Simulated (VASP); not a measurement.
# Sb in VASP: single point with PBEsol

Aim: the single point of Sb with PBEsol.

Program: VASP 6.6.1. These are calculated values, not measurements. Logs are shortened: lines on timing, memory, paths and dates and some standing lists are left out, and cuts for length are marked.

## 1. The cell of the first run

The cell holds a slab with vacuum, 2 atoms: a = 4.019 Å, b = 4.019 Å, c = 25.610 Å, α = 90.00°, β = 90.00°, γ = 120.00°.

## 2. Single point, PBEsol

The input, INCAR:

```
SYSTEM = Sb
  PREC = Accurate
  ENCUT = 400
  EDIFF = 1E-6
  ISMEAR = 0
  SIGMA = 0.04
  LREAL = .FALSE.
  LASPH = .TRUE.
  NELM = 120
  ALGO = Normal
  ISIF = 2
  LWAVE = .FALSE.
  LCHARG = .FALSE.
  LDIPOL = .TRUE.
  IDIPOL = 3
  DIPOL = 0.5 0.5 0.662
  GGA = PS
  NBANDS = 12
  GGA_COMPAT = .FALSE.
  NELMDL = -8
```

The input, KPOINTS:

```
regular mesh
0
G
  12 12 1
  0 0 0
```

The input, POSCAR:

```
Sb
1.0
    4.0187824016      0.0000000000      0.0000000000
   -2.0093912008      3.4803676520      0.0000000000
    0.0000000000      0.0000000000     25.6100000000
Sb
2
Direct
    0.3333333333      0.6666666667      0.6302391965
    0.6666666667      0.3333333333      0.6944665264
```

Potentials or basis: VASP PAW PBE potentials, release 64 (Sb).

Launch:

```console
$ cat potpaw_PBE.64/Sb/POTCAR > POTCAR
$ mpirun -np 1 vasp_std > vasp.out
```

OUTCAR:

```text
SYSTEM = Sb
   PREC = Accurate
   ENCUT = 400
   EDIFF = 1E-6
   ISMEAR = 0
   LREAL = .FALSE.
   LASPH = .TRUE.
   NELM = 120
   ISIF = 2
   GGA = PS
   NELMDL = -8

 ion  position               nearest neighbor table
   1  0.333  0.667  0.630-   2 2.84   2 2.84   2 2.84
   2  0.667  0.333  0.694-   1 2.84   1 2.84   1 2.84

  LATTYP: Found a hexagonal cell.
 ALAT       =     4.0187824016
 C/A-ratio  =     6.3725769252

  Lattice vectors:

 A1 = (   4.0187824016,   0.0000000000,   0.0000000000)
 A2 = (  -2.0093912008,   3.4803676520,   0.0000000000)
 A3 = (   0.0000000000,   0.0000000000,  25.6100000000)

Analysis of symmetry for initial positions (statically):
=====================================================================
 Subroutine PRICEL returns:
 Original cell was already a primitive cell.

 Routine SETGRP: Setting up the symmetry group for a
 hexagonal supercell.

 Subroutine GETGRP returns: Found 12 space group operations
 (whereof  6 operations were pure point group operations)
 out of a pool of 24 trial point group operations.

The static configuration has the point symmetry C_3v.
 The point group associated with its full space group is D_3d.

Analysis of symmetry for dynamics (positions and initial velocities):
=====================================================================
 Subroutine PRICEL returns:
 Original cell was already a primitive cell.

 Routine SETGRP: Setting up the symmetry group for a
 hexagonal supercell.

 Subroutine GETGRP returns: Found 12 space group operations
 (whereof  6 operations were pure point group operations)
 out of a pool of 24 trial point group operations.

The dynamic configuration has the point symmetry C_3v.
 The point group associated with its full space group is D_3d.

 Subroutine INISYM returns: Found 12 space group operations
 (whereof  6 operations are pure point group operations),
 and found     1 'primitive' translations

----------------------------------------------------------------------------------------

                                     Primitive cell

  volume of cell :     358.2030

  direct lattice vectors                    reciprocal lattice vectors
     4.018782402  0.000000000  0.000000000     0.248831586  0.143662983  0.000000000
    -2.009391201  3.480367652  0.000000000     0.000000000  0.287325967  0.000000000
     0.000000000  0.000000000 25.610000000     0.000000000  0.000000000  0.039047247

[... 92 lines left out ...]
   ISMEAR =     0;   SIGMA  =   0.04  broadening in eV -4-tet -1-fermi 0-gaus
   EFERMI_NEDOS =   21; number of points for ismear=-14 and -15
   IALGO  =     38    algorithm
   IMIX   =      4    mixing-type and parameters
     AMIX     =   0.40;   BMIX     =  1.00
     AMIX_MAG =   1.60;   BMIX_MAG =  1.00
  volume/ion in A,a.u.               =     179.10      1208.64
  Fermi-wavevector in a.u.,A,eV,Ry     =   0.496629  0.938492  3.355741  0.246640
  Thomas-Fermi vector in A             =   1.502691
   LORBIT       =      0    0 simple, 1 ext, 2 COOP (PROOUT), +10 PAW based schemes
   GGA     = PS    functional components
   LHFCALC =     F    Hartree Fock is set to
   AEXX    =    0.0000 exact exchange contribution
   IVDW    =     0    specifies the selected vdW correction
   LEPSILON=     F    determine dielectric tensor
   LRPA    =     F    only Hartree local field effects (RPA)
 non-spin polarized calculation
 Gauss-broadening in eV      SIGMA  =   0.04
  energy-cutoff  :      400.00
  volume of cell :      358.20
 maximum number of plane-waves:      6599
 NGX is ok and might be reduce to    28

 dipolmoment           0.000000      0.000000     -0.000000 electrons x Angstroem

 number of electron      10.0000000 magnetization

 dipolmoment           0.000000      0.000000      0.000003 electrons x Angstroem

 Free energy of the ion-electron system (eV)
  ---------------------------------------------------
  ext. energy  EPLUGINS =         0.00000000
  ---------------------------------------------------
  free energy    TOTEN  =        -8.73300626 eV

  energy without entropy =       -8.73300626  energy(sigma->0) =       -8.73300626

 E-fermi :  -2.6469     XC(G=0):  -2.1532

 val. band max:       -2.8163406890   @ k =   0.0000   0.0000   0.0000
 cond. band min:      -1.7306396805   @ k =   0.3333   0.0000   0.0000
 fundamental gap:      1.0857010084
 Fermi energy:        -2.6469021054

 k-point     1 :       0.0000    0.0000    0.0000
  band No.  band energies     occupation
      1     -14.5913      2.00000
      2      -9.3630      2.00000
      3      -3.7101      2.00000
      4      -2.8163      2.00000
      5      -2.8163      2.00000
      6      -1.1263      0.00000
      7       0.0085      0.00000
      8       0.0085      0.00000
      9       1.4037      0.00000
     10       1.6821      0.00000
     11       2.1281      0.00000
     12       2.4304      0.00000
[... 256 lines left out ...]
 k-point    19 :       0.3333    0.3333    0.0000
  band No.  band energies     occupation
      1     -11.5425      2.00000
      2     -11.5425      2.00000
      3      -6.7241      2.00000
      4      -4.8455      2.00000
      5      -4.8455      2.00000
      6      -1.6125      0.00000
      7       0.6899      0.00000
      8       0.6899      0.00000
      9       3.6971      0.00000
     10       4.5980      0.00000
     11       4.5980      0.00000
     12       4.9823      0.00000

------------------------ aborting loop because EDIFF is reached ----------------------------------------

 vacuum level on the upper side and lower side of the slab       (xc-potential included)        -0.007        -0.007

  FORCE on cell =-STRESS in cart. coord.  units (eV):
  Direction    XX          YY          ZZ          XY          YZ          ZX
  --------------------------------------------------------------------------------------
  -------------------------------------------------------------------------------------
  Total        0.2850147      0.2850147      0.1716650      0.0000000     -0.0000000      0.0000000
  in kB        1.2748193      1.2748193      0.7678266      0.0000000     -0.0000000      0.0000000
  external PRESSURE =       1.1058218 kB  Pullay stress =       0.0000000 kB

 VOLUME and BASIS-vectors are now :
 -----------------------------------------------------------------------------
  energy-cutoff  :      400.00
  volume of cell :      358.20
      direct lattice vectors                 reciprocal lattice vectors
     4.018782402  0.000000000  0.000000000     0.248831586  0.143662983  0.000000000
    -2.009391201  3.480367652  0.000000000     0.000000000  0.287325967  0.000000000
     0.000000000  0.000000000 25.610000000     0.000000000  0.000000000  0.039047247

 POSITION                                       TOTAL-FORCE (eV/Angst)
 -----------------------------------------------------------------------------------
     -0.00000      2.32025     16.14043        -0.000000      0.000000     -0.107601
      2.00939      1.16012     17.78529         0.000000      0.000000      0.107601
 -----------------------------------------------------------------------------------
    total drift:                                0.000000     -0.000000      0.000014

  FREE ENERGIE OF THE ION-ELECTRON SYSTEM (eV)
  ---------------------------------------------------
  free  energy   TOTEN  =        -8.7330062595 eV

  energy  without entropy=       -8.7330062595  energy(sigma->0) =       -8.73300626

 vacuum level on the upper side and lower side of the slab         1.903         1.903
```

Run time: 66 s. Hardware: 1 thread of Intel Xeon 8481C, shared host; peak memory 0.33 GiB.

What came out:

- Free energy: -8.7330 eV
- Largest force: 0.108 eV/Å
- Band gap on the k mesh: 1.09 eV (least direct gap 1.69 eV)

Forces on the atoms (eV/Å):
```
Sb   0.000  0.000 -0.108
Sb   0.000  0.000  0.108
```

Caveat: the PAW data sets were made with another functional, which shifts forces and pressure a little; spin-orbit coupling is left out, which moves the levels of the heavy elements.
